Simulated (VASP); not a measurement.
Here is a VASP 6.6.1 calculation.

Contents of INCAR:

```
SYSTEM = ZnBr3
PREC     = Accurate       ! precision mode
ENCUT    = 520            ! plane-wave cutoff, eV
EDIFF    = 1E-6           ! SCF threshold, eV
ISMEAR   = 0              ! smearing method
SIGMA    = 0.1            ! smearing width, eV
LREAL    = .False.        ! projectors in reciprocal space
LASPH    = .True.         ! aspherical terms in the spheres
NELM     = 80             ! most SCF steps
ALGO     = Normal         ! electronic algorithm
ISIF     = 2              ! what is computed and relaxed
LWAVE    = .False.        ! write WAVECAR
LCHARG   = .True.         ! write CHGCAR
GGA      = PE             ! functional
LELF     = .True.         ! ELF
LVHAR    = .True.       
NBANDS   = 24             ! bands
```

The input KPOINTS:

```
regular mesh
0
Gamma
  10 10 10
  0 0 0
```

Contents of POSCAR:

```
ZnBr3
1.0
    4.6879603533      0.0000000000      0.0000000000
    0.0000000000      4.6879603533      0.0000000000
    0.0000000000      0.0000000000      4.6879603533
Zn Br
1 3
Direct
    0.0000000000      0.0000000000      0.0000000000
    0.0000000000      0.5000000000      0.5000000000
    0.5000000000      0.0000000000      0.5000000000
    0.5000000000      0.5000000000      0.0000000000
```

Potentials or basis: VASP PAW PBE potentials, release 64 (Zn, Br).

Run with:

```sh
$ cat potpaw_PBE.64/Zn/POTCAR potpaw_PBE.64/Br/POTCAR > POTCAR
$ mpirun -np 1 vasp_std > vasp.out
```

(1) Estimate the pressure.

(2) Predict the band gap on the k mesh.

Answers

(1) 0.0 GPa.

(2) zero (an odd number of electrons rules out a gap without spin polarisation).

Caveat: an odd number of electrons without spin polarisation forces a metal; a magnetic or distorted state may lie lower.

The PBE single point behind this (4 atoms in its input) took 3.3 min (wall time) on one MPI rank of AMD EPYC 7R43 (Zen 3). The host was shared, so the time is rough.
